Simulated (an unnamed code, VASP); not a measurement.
**Two plane-wave programs on WSe2**

Contents of POSCAR:

```
WSe2
1.0
    3.4389928780      0.0000000000      0.0000000000
   -1.7194964390      2.8554699863      0.0000000000
    0.0000000000      0.0000000000      7.1842669523
W Se
1 2
Direct
   -0.0018005424     -0.0036010847      0.0000000000
    0.3342336045      0.6684672091      0.2285019828
    0.3342336045      0.6684672091      0.7714980172
```

Contents of INCAR.step1:

```
SYSTEM = WSe2
ALGO = Normal
EDIFF = 1E-4
ENCUT = 520
GGA = PE
ISMEAR = 0
LASPH = .TRUE.
LCHARG = .FALSE.
LREAL = .FALSE.
LWAVE = .TRUE.
NBANDS = 20
NELM = 80
PREC = Accurate
SIGMA = 0.01
```

Contents of INCAR.step2:

```
SYSTEM = WSe2
ALGO = Normal
EDIFF = 1E-7
ENCUT = 520
ISIF = 2
ISMEAR = 0
ISTART = 1
LASPH = .TRUE.
LCHARG = .TRUE.
LELF = .TRUE.
LMIXTAU = .TRUE.
LREAL = .FALSE.
LVHAR = .TRUE.
LWAVE = .FALSE.
METAGGA = R2SCAN
NBANDS = 20
NELM = 80
PREC = Accurate
SIGMA = 0.01
```

KPOINTS

```
k-points
0
G
  12 12 4
  0 0 0
```

Input for the unnamed code:

```yaml
crystal:
  lattice:
    - [3.438992878, 0.0, 0.0]
    - [-1.719496439, 2.8554699863, 0.0]
    - [0.0, 0.0, 7.1842669523]
  atoms:
    - { symbol: W, position: [-0.0018005424, -0.0036010847, 0.0] }
    - { symbol: Se, position: [0.3342336045, 0.6684672091, 0.2285019828] }
    - { symbol: Se, position: [0.3342336045, 0.6684672091, 0.7714980172] }
kpoints:
  mp_grid: { grid: [12, 12, 4] }
  band_path:
    path:
      - [0.0, 0.0, 0.0]
      - [0.5, 0.0, 0.0]
      - [0.3333333333, 0.3333333333, 0.0]
      - [0.0, 0.0, 0.5]
      - [0.5, 0.0, 0.5]
      - [0.3333333333, 0.3333333333, 0.5]
      - [0.348958, 0.325521, 0.0]
    npoints: 1
hamiltonian:
  xc: r2scan
scf:
  occupations: { method: fixed }
  n_extra_bands: 4
output:
  forces: true
  stress: true
  eigenvalues: true
  write_density: true
  write_potential: true
  elf: true
  volumetric_format: npy
```

Change from the starting cell: uniaxial_x strain +4.3%.

Alike in both runs: task single point; functional r2SCAN; k mesh 12 × 12 × 4; no spin polarisation.

```csv
,VASP,unnamed code
version,VASP 6.6.1,unnamed code
potentials or method,"VASP PAW PBE potentials, release 64 (W_sv, Se)","plane waves, PAW"
plane-wave cutoff (eV),520,500
occupations,"gaussian, width 0.01 eV",fixed
valence electrons in the cell,26,46
```

```csv
,VASP,unnamed code,unnamed code less VASP
gap on the k mesh at the Fermi level (eV),1.16,1.17,+0.006
pressure (GPa),-1.5,-1.8,-0.26
"traceless stress, the component that is largest in VASP (GPa)",-3.82,-3.81,+0.012
rms of the force components (eV/Å),0.009,0.011,+0.0020
```

VASP's potentials were made for PBE, not for r2SCAN. Atom by atom the forces differ by 0.019 eV/Å (rms over components). VASP's potentials hold 26 valence electrons a cell and the unnamed code's 46, so a difference there can come from the potentials and not from the codes.

Spin-orbit coupling is off throughout.

Run times:

- unnamed code: 17 s of wall time on 4 threads of an Arm Neoverse V1, started by `dft run input.yaml --threads 4 --pin off --max-ram 5529MiB --backend cpu --events-out ev --progress --plain --runs-dir out`.

Each run was timed once on a shared host, so it is rough. A run may also have computed things that aren't shown. The unnamed code was a development build. These times show the scale of the cost.
